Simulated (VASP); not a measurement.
# Pt in VASP: a series of runs

Pt is run at these levels: PBEsol; tasks: single point.

Program: VASP 6.6.1. These are calculated values, not measurements. Logs are shortened: lines on timing, memory, paths and dates and some standing lists are left out, and cuts for length are marked.

## 1. The cell of the first run

The cell holds a slab with vacuum, 6 atoms: a = 2.771 Å, b = 2.771 Å, c = 25.798 Å, α = 90.00°, β = 90.00°, γ = 90.00°.

## 2. Single point, PBEsol

Contents of INCAR:

```
SYSTEM = Pt
ALGO     = Normal         ! electronic algorithm
EDIFF    = 1E-7           ! SCF threshold, eV
ENCUT    = 520            ! plane-wave cutoff, eV
GGA      = PS             ! functional
ISIF     = 2              ! what is computed and relaxed
ISMEAR   = -1             ! smearing method
LASPH    = .True.         ! aspherical terms in the spheres
LCHARG   = .False.        ! write CHGCAR
LREAL    = .False.        ! projectors in reciprocal space
LWAVE    = .False.        ! write WAVECAR
NBANDS   = 39             ! bands
NELM     = 60             ! most SCF steps
PREC     = Accurate       ! precision mode
SIGMA    = 0.08           ! smearing width, eV
```

Contents of KPOINTS:

```
k-points
0
Gamma
  15 15 1
  0 0 0
```

Contents of POSCAR:

```
Pt
1.0
    2.7711828927      0.0000000000      0.0000000000
    0.0000000000      2.7711828927      0.0000000000
    0.0000000000      0.0000000000     25.7976000000
Pt
6
Direct
    0.2500000000      0.2500000000      0.3122894661
    0.7500000000      0.7500000000      0.3862850948
    0.2500000000      0.2500000000      0.4620126887
    0.7500000000      0.7500000000      0.5379873109
    0.2500000000      0.2500000000      0.6137149055
    0.7500000000      0.7500000000      0.6877105339
```

Potentials or basis: VASP PAW PBE potentials, release 64 (Pt).

Started as:

```
$ cat potpaw_PBE.64/Pt/POTCAR > POTCAR
$ mpirun -np 1 vasp_std > vasp.out
```

OUTCAR:

```text
SYSTEM = Pt
   EDIFF = 1E-7
   ENCUT = 520
   GGA = PS
   ISIF = 2
   ISMEAR = -1
   LASPH = .True.
   LREAL = .False.
   NELM = 60
   PREC = Accurate

 ion  position               nearest neighbor table
   1  0.250  0.250  0.312-   2 2.74   2 2.74   2 2.74   2 2.74
   2  0.750  0.750  0.386-   1 2.74   1 2.74   1 2.74   1 2.74   3 2.77   3 2.77   3 2.77   3 2.77

   3  0.250  0.250  0.462-   2 2.77   2 2.77   2 2.77   2 2.77   4 2.77   4 2.77   4 2.77   4 2.77

   4  0.750  0.750  0.538-   5 2.77   5 2.77   5 2.77   5 2.77   3 2.77   3 2.77   3 2.77   3 2.77

   5  0.250  0.250  0.614-   6 2.74   6 2.74   6 2.74   6 2.74   4 2.77   4 2.77   4 2.77   4 2.77

   6  0.750  0.750  0.688-   5 2.74   5 2.74   5 2.74   5 2.74

  LATTYP: Found a simple tetragonal cell.
 ALAT       =     2.7711828927
 C/A-ratio  =     9.3092376068

  Lattice vectors:

 A1 = (   2.7711828927,   0.0000000000,   0.0000000000)
 A2 = (   0.0000000000,   2.7711828927,   0.0000000000)
 A3 = (   0.0000000000,   0.0000000000,  25.7976000000)

Analysis of symmetry for initial positions (statically):
=====================================================================
 Subroutine PRICEL returns:
 Original cell was already a primitive cell.

 Routine SETGRP: Setting up the symmetry group for a
 simple tetragonal supercell.

 Subroutine GETGRP returns: Found 16 space group operations
 (whereof  4 operations were pure point group operations)
 out of a pool of 16 trial point group operations.

The static configuration has the point symmetry C_2h.
 The point group associated with its full space group is D_4h.

Analysis of symmetry for dynamics (positions and initial velocities):
=====================================================================
 Subroutine PRICEL returns:
 Original cell was already a primitive cell.

 Routine SETGRP: Setting up the symmetry group for a
 simple tetragonal supercell.

 Subroutine GETGRP returns: Found 16 space group operations
 (whereof  4 operations were pure point group operations)
 out of a pool of 16 trial point group operations.

The dynamic configuration has the point symmetry C_2h.
 The point group associated with its full space group is D_4h.

 Subroutine INISYM returns: Found 16 space group operations
 (whereof  4 operations are pure point group operations),
 and found     1 'primitive' translations

----------------------------------------------------------------------------------------

                                     Primitive cell

  volume of cell :     198.1115

  direct lattice vectors                    reciprocal lattice vectors
     2.771182893  0.000000000  0.000000000     0.360856731  0.000000000  0.000000000
     0.000000000  2.771182893  0.000000000     0.000000000  0.360856731  0.000000000
     0.000000000  0.000000000 25.797600000     0.000000000  0.000000000  0.038763296

  length of vectors
     2.771182893  2.771182893 25.797600000     0.360856731  0.360856731  0.038763296

  position of ions in fractional coordinates (direct lattice)
     0.250000000  0.250000000  0.312289466
     0.750000000  0.750000000  0.386285095
     0.250000000  0.250000000  0.462012689
     0.750000000  0.750000000  0.537987311
     0.250000000  0.250000000  0.613714905
     0.750000000  0.750000000  0.687710534

  ion indices of the primitive-cell ions
   primitive index   ion index
                 1           1
                 2           2
                 3           3
                 4           4
                 5           5
                 6           6

----------------------------------------------------------------------------------------

 KPOINTS: k-points

Automatic generation of k-mesh.
 Grid dimensions read from file:
 generate k-points for:   15   15    1

 Generating k-lattice:

  Cartesian coordinates                     Fractional coordinates (reciprocal lattice)
     0.024057115  0.000000000  0.000000000     0.066666667  0.000000000  0.000000000
     0.000000000  0.024057115  0.000000000     0.000000000  0.066666667  0.000000000
     0.000000000  0.000000000  0.038763296     0.000000000  0.000000000  1.000000000

  Length of vectors
     0.024057115  0.024057115  0.038763296

  Shift w.r.t. Gamma in fractional coordinates (k-lattice)
     0.000000000  0.000000000  0.000000000

 Subroutine IBZKPT returns following result:
 ===========================================

 Found     36 irreducible k-points:

 Following reciprocal coordinates:
            Coordinates               Weight
  0.000000  0.000000  0.000000      1.000000
  0.066667  0.000000  0.000000      4.000000
  0.133333  0.000000  0.000000      4.000000
  0.200000  0.000000  0.000000      4.000000
  0.266667  0.000000  0.000000      4.000000
  0.333333  0.000000  0.000000      4.000000
[... 16 lines left out ...]
  0.266667  0.200000  0.000000      8.000000
  0.333333  0.200000  0.000000      8.000000
 [... further k-points ...]
   k-points           NKPTS =     36   k-points in BZ     NKDIM =     36   number of bands    NBANDS=     39
   number of dos      NEDOS =    301   number of ions     NIONS =      6
   total plane-waves  NPLWV = 110592
   dimension x,y,z NGX =    24 NGY =   24 NGZ =  192
   dimension x,y,z NGXF=    48 NGYF=   48 NGZF=  384
   ions per type =               6
   NGX,Y,Z   is equivalent  to a cutoff of  14.40, 14.40, 12.37 a.u.
   NGXF,Y,Z  is equivalent  to a cutoff of  28.80, 28.80, 24.75 a.u.
 SYSTEM =  Pt
   PREC   = accura    normal or accurate (medium, high low for compatibility)
   ISTART =      0    job   : 0-new  1-cont  2-samecut
   ICHARG =      2    charge: 1-file 2-atom 10-const
   ISPIN  =      1    spin polarized calculation?
   LNONCOLLINEAR =      F non collinear calculations
   LSORBIT =      F    spin-orbit coupling
   LASPH  =      T    aspherical Exc in radial PAW
   ENCUT  =  520.0 eV  38.22 Ry    6.18 a.u.   5.15  5.15 47.97*2*pi/ulx,y,z
   NELM   =     60;   NELMIN=  2; NELMDL= -5     # of ELM steps
   EDIFF  = 0.1E-06   stopping-criterion for ELM
   LREAL  =      F    real-space projection
   EDIFFG = 0.1E-05   stopping-criterion for IOM
   NSW    =      0    number of steps for IOM
   IBRION =     -1    ionic relax: 0-MD 1-quasi-New 2-CG
   NFREE  =      0    steps in history (QN), initial steepest desc. (CG)
   ISIF   =      2    stress and relaxation
   ISYM   =      2    0-nonsym 1-usesym 2-fastsym
   POTIM  = 0.5000    time-step for ionic-motion
   TEBEG  =    0.0;   TEEND  =   0.0 temperature during run
   PSTRESS=    0.0 pullay stress
   NELECT =      60.0000    total number of electrons
   NUPDOWN=      -1.0000    fix difference up-down
   EMIN   =  10.00;   EMAX   =-10.00  energy-range for DOS
   EFERMI =   0.00;   METHOD = LEGACY
   ISMEAR =    -1;   SIGMA  =   0.08  broadening in eV -4-tet -1-fermi 0-gaus
   EFERMI_NEDOS =   21; number of points for ismear=-14 and -15
   IALGO  =     38    algorithm
   IMIX   =      4    mixing-type and parameters
     AMIX     =   0.40;   BMIX     =  1.00
     AMIX_MAG =   1.60;   BMIX_MAG =  1.00
  volume/ion in A,a.u.               =      33.02       222.82
  Fermi-wavevector in a.u.,A,eV,Ry     =   1.099399  2.077563 16.445066  1.208678
  Thomas-Fermi vector in A             =   2.235793
   LORBIT       =      0    0 simple, 1 ext, 2 COOP (PROOUT), +10 PAW based schemes
   GGA     = PS    functional components
   LHFCALC =     F    Hartree Fock is set to
   AEXX    =    0.0000 exact exchange contribution
   IVDW    =     0    specifies the selected vdW correction
   LEPSILON=     F    determine dielectric tensor
   LRPA    =     F    only Hartree local field effects (RPA)
 non-spin polarized calculation
  energy-cutoff  :      520.00
  volume of cell :      198.11
 maximum number of plane-waves:      5376
 NGX is ok and might be reduce to    24

 number of electron      59.9999996 magnetization

 Free energy of the ion-electron system (eV)
  ---------------------------------------------------
  ext. energy  EPLUGINS =         0.00000000
  ---------------------------------------------------
  free energy    TOTEN  =       -39.74921684 eV

  energy without entropy =      -39.52735418  energy(sigma->0) =      -39.63828551

 E-fermi :   1.9020     XC(G=0):  -6.9207

 val. band max:        1.8995078664   @ k =   0.4000   0.2667   0.0000
 cond. band min:       1.9051483489   @ k =   0.2667   0.1333   0.0000
 fundamental gap:      0.0056404824
 Fermi energy:         1.9019502155

 k-point     1 :       0.0000    0.0000    0.0000
  band No.  band energies     occupation
      1      -8.1404      2.00000
      2      -7.1922      2.00000
      3      -5.8687      2.00000
      4      -5.1891      2.00000
      5      -4.6854      2.00000
      6      -4.6006      2.00000
[... 31 lines left out ...]
     38       7.5436      0.00000
     39       7.7678      0.00000

 k-point     2 :       0.0667    0.0000    0.0000
  band No.  band energies     occupation
      1      -8.0242      2.00000
      2      -7.0868      2.00000
      3      -5.7770      2.00000
      4      -5.1007      2.00000
      5      -4.6104      2.00000
      6      -4.5119      2.00000
[... 31 lines left out ...]
     38       7.6371      0.00000
     39       7.8544      0.00000

 k-point     3 :       0.1333    0.0000    0.0000
  band No.  band energies     occupation
      1      -7.6863      2.00000
      2      -6.7903      2.00000
      3      -5.5443      2.00000
      4      -4.8869      2.00000
      5      -4.3635      2.00000
      6      -4.3276      2.00000
[... 31 lines left out ...]
     38       7.9195      0.00000
     39       8.1070      0.00000

 k-point     4 :       0.2000    0.0000    0.0000
  band No.  band energies     occupation
      1      -7.1609      2.00000
      2      -6.3652      2.00000
      3      -5.2943      2.00000
      4      -4.6575      2.00000
      5      -4.1765      2.00000
      6      -4.1509      2.00000
[... 31 lines left out ...]
     38       8.3966      0.00000
     39       8.4670      0.00000
[... 754 lines left out ...]
     38       9.1117      0.00000
     39       9.2673      0.00000

 k-point    23 :       0.2667    0.2000    0.0000
  band No.  band energies     occupation
      1      -5.6683      2.00000
      2      -5.0103      2.00000
      3      -4.2272      2.00000
      4      -3.6614      2.00000
      5      -3.5772      2.00000
      6      -3.2487      2.00000
[... 31 lines left out ...]
     38       9.1935      0.00000
     39       9.9250      0.00000

 k-point    24 :       0.3333    0.2000    0.0000
  band No.  band energies     occupation
      1      -5.1171      2.00000
      2      -4.6948      2.00000
      3      -4.2580      2.00000
      4      -3.8803      2.00000
      5      -3.5309      2.00000
      6      -3.4440      2.00000
[... 31 lines left out ...]
     38       8.9275      0.00000
     39       9.4807      0.00000

 [... further k-points ...]

------------------------ aborting loop because EDIFF is reached ----------------------------------------

  FORCE on cell =-STRESS in cart. coord.  units (eV):
  Direction    XX          YY          ZZ          XY          YZ          ZX
  --------------------------------------------------------------------------------------
  -------------------------------------------------------------------------------------
  Total       -3.8193557     -3.8193557     -0.2113034      0.0000000      0.0000000     -0.0000000
  in kB      -30.8880866    -30.8880866     -1.7088634      0.0000000      0.0000000     -0.0000000
  external PRESSURE =     -21.1616789 kB  Pullay stress =       0.0000000 kB

 VOLUME and BASIS-vectors are now :
 -----------------------------------------------------------------------------
  energy-cutoff  :      520.00
  volume of cell :      198.11
      direct lattice vectors                 reciprocal lattice vectors
     2.771182893  0.000000000  0.000000000     0.360856731  0.000000000  0.000000000
     0.000000000  2.771182893  0.000000000     0.000000000  0.360856731  0.000000000
     0.000000000  0.000000000 25.797600000     0.000000000  0.000000000  0.038763296

 POSITION                                       TOTAL-FORCE (eV/Angst)
 -----------------------------------------------------------------------------------
      0.69280      0.69280      8.05632         0.000000      0.000000      0.013763
      2.07839      2.07839      9.96523        -0.000000      0.000000      0.000545
      0.69280      0.69280     11.91882         0.000000     -0.000000      0.000234
      2.07839      2.07839     13.87878         0.000000      0.000000     -0.000234
      0.69280      0.69280     15.83237        -0.000000     -0.000000     -0.000545
      2.07839      2.07839     17.74128         0.000000      0.000000     -0.013763
 -----------------------------------------------------------------------------------
    total drift:                                0.000000      0.000000      0.000002

  FREE ENERGIE OF THE ION-ELECTRON SYSTEM (eV)
  ---------------------------------------------------
  free  energy   TOTEN  =       -39.7492168436 eV

  energy  without entropy=      -39.5273541809  energy(sigma->0) =      -39.63828551
```

It took 6 min on 1 thread of Intel Xeon 6975P-C (Granite Rapids), shared host; peak memory 0.42 GiB.

What came out:

```yaml
Free_energy: -39.7492 eV
Largest_force: 0.014 eV/Å
Band_gap_on_the_k_mesh: zero (bands 30 and 31 overlap by 1.34 eV)
```

Forces on the atoms (eV/Å):
```
Pt   0.000  0.000  0.014
Pt   0.000  0.000  0.001
Pt   0.000  0.000  0.000
Pt   0.000  0.000  0.000
Pt   0.000  0.000 -0.001
Pt   0.000  0.000 -0.014
```

Caveat: there is no dipole correction, which matters where the two faces differ; the PAW data sets were made with another functional, which shifts forces and pressure a little; spin-orbit coupling is left out, which moves the levels of the heavy elements.

## 3. Single point, PBEsol

This run uses another cell than the first one.

Contents of INCAR:

```
ALGO = Normal
DIPOL = 0.5 0.5 0.500
EDIFF = 1E-6
ENCUT = 520
GGA = PS
IDIPOL = 3
ISIF = 2
ISMEAR = -1
LASPH = True
LCHARG = True
LDIPOL = True
LELF = True
LREAL = False
LVACPOTAV = True
LVHAR = True
LWAVE = False
NBANDS = 39
NELM = 100
PREC = Accurate
SIGMA = 0.08
```

Contents of KPOINTS:

```
k-points
0
Gamma
  15 15 1
```

Contents of POSCAR:

```
Pt
1.0
    2.7711828927      0.0000000000      0.0000000000
    0.0000000000      2.7711828927      0.0000000000
    0.0000000000      0.0000000000     31.6850000000
Pt
6
Direct
    0.2500000000      0.2500000000      0.3471680205
    0.7500000000      0.7500000000      0.4074144978
    0.2500000000      0.2500000000      0.4690711232
    0.7500000000      0.7500000000      0.5309288765
    0.2500000000      0.2500000000      0.5925855024
    0.7500000000      0.7500000000      0.6528319795
```

Potentials or basis: VASP PAW PBE potentials, release 64 (Pt).

Started as:

```
$ cat potpaw_PBE.64/Pt/POTCAR > POTCAR
$ mpirun -np 1 vasp_std > vasp.out
```

Run time: 6.6 min. Hardware: 1 thread of Intel Xeon 6975P-C (Granite Rapids), shared host; peak memory 0.53 GiB.

Results (log left out):

- Free energy: -39.7508 eV
- Largest force: 0.014 eV/Å
- Band gap on the k mesh: zero (bands 30 and 31 overlap by 1.34 eV)

Forces in eV/Å, atoms in the order of the input:
```
Pt   0.000  0.000  0.014
Pt   0.000  0.000  0.001
Pt   0.000  0.000  0.000
Pt   0.000  0.000  0.000
Pt   0.000  0.000 -0.001
Pt   0.000  0.000 -0.014
```

Levels at points of the mesh, in eV from the Fermi level:
```
           k point  band 27  band 28  band 29  band 30  band 31  band 32  band 33  band 34
(0.00, 0.00, 0.00)    -1.12    -0.87    -0.40    -0.18    -0.18     0.04     0.11     0.35
```

Caveat: the PAW data sets were made with another functional, which shifts forces and pressure a little; spin-orbit coupling is left out, which moves the levels of the heavy elements.

## 4. Single point, PBEsol

This run uses another cell than the first one.

Contents of INCAR:

```
SYSTEM = Pt
PREC     = Accurate       ! precision mode
ENCUT    = 520            ! plane-wave cutoff, eV
EDIFF    = 1E-6           ! SCF threshold, eV
ISMEAR   = -1             ! smearing method
SIGMA    = 0.08           ! smearing width, eV
LREAL    = .FALSE.        ! projectors in reciprocal space
LASPH    = .TRUE.         ! aspherical terms in the spheres
NELM     = 80             ! most SCF steps
ALGO     = Normal         ! electronic algorithm
ISIF     = 2              ! what is computed and relaxed
LWAVE    = .FALSE.        ! write WAVECAR
LCHARG   = .FALSE.        ! write CHGCAR
LDIPOL   = .TRUE.       
IDIPOL   = 3            
DIPOL    = 0.5 0.5 0.500
GGA      = PS             ! functional
NBANDS   = 39             ! bands
```

Contents of KPOINTS:

```
Automatic mesh
0
G
  15 15 1
  0 0 0
```

POSCAR is that of step 3.

Started as:

```
$ cat potpaw_PBE.64/Pt/POTCAR > POTCAR
$ mpirun -np 1 vasp_std > vasp.out
```

It took 7.2 min on 1 thread of Intel Xeon 6975P-C (Granite Rapids), shared host; peak memory 0.54 GiB.

The run converged. Its results:

| Property | Result |
| --- | --- |
| Free energy | -39.7508 eV |
| Largest force | 0.014 eV/Å |
| Band gap on the k mesh | zero (bands 30 and 31 overlap by 1.34 eV) |

Forces on the atoms (eV/Å):
```
Pt   0.000  0.000  0.014
Pt   0.000  0.000  0.001
Pt   0.000  0.000  0.000
Pt   0.000  0.000  0.000
Pt   0.000  0.000 -0.001
Pt   0.000  0.000 -0.014
```

Levels at points of the mesh, in eV from the Fermi level:
```
           k point  band 28  band 29  band 30  band 31  band 32  band 33
(0.00, 0.00, 0.00)    -0.87    -0.40    -0.18    -0.18     0.04     0.11
```

Caveat: the PAW data sets were made with another functional, which shifts forces and pressure a little; spin-orbit coupling is left out, which moves the levels of the heavy elements.
